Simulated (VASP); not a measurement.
WC, 2 atoms in the cell. It takes space group P-6m2 (No. 187, hexagonal). Conventional cell: a = 2.913 Å, b = 2.913 Å, c = 2.841 Å, α = 90.00°, β = 90.00°, γ = 120.00°. W (site symmetry -6m2) has 6 C at 2.20 Å and 8 W at 2.84 to 2.91 Å within 3.0 Å. C (site symmetry -6m2) has 6 W at 2.20 Å and 8 C at 2.84 to 2.91 Å within 3.0 Å. 

- Program: VASP 6.6.1
- Task: vibrations by perturbation theory
- Functional: PBEsol
- Potentials or basis: VASP PAW PBE potentials, release 64 (W_sv, C)
- Cutoff: 520 eV
- k mesh: 16 × 16 × 14
- Occupations: fermi-dirac, width 0.1 eV
- Spin: no spin polarisation
- Dipole correction: no
- Further INCAR settings: ALGO = Normal; EDIFF = 1e-08; NBANDS = 16; IBRION = 8; NSW = 1

Potentials or basis: VASP PAW PBE potentials, release 64 (W_sv, C).

Command:

```bash
$ cat potpaw_PBE.64/W_sv/POTCAR potpaw_PBE.64/C/POTCAR > POTCAR
$ mpirun -np 1 vasp_std > vasp.out
```

Hardware: 1 thread of Intel Xeon 8259CL (shared host).

Problem. How long does it take, and how much memory?

Solution. It took 27 min on 1 thread of Intel Xeon 8259CL, with other jobs on the host, peak memory 0.77 GiB. Counts: scf iterations 69, k points 240.
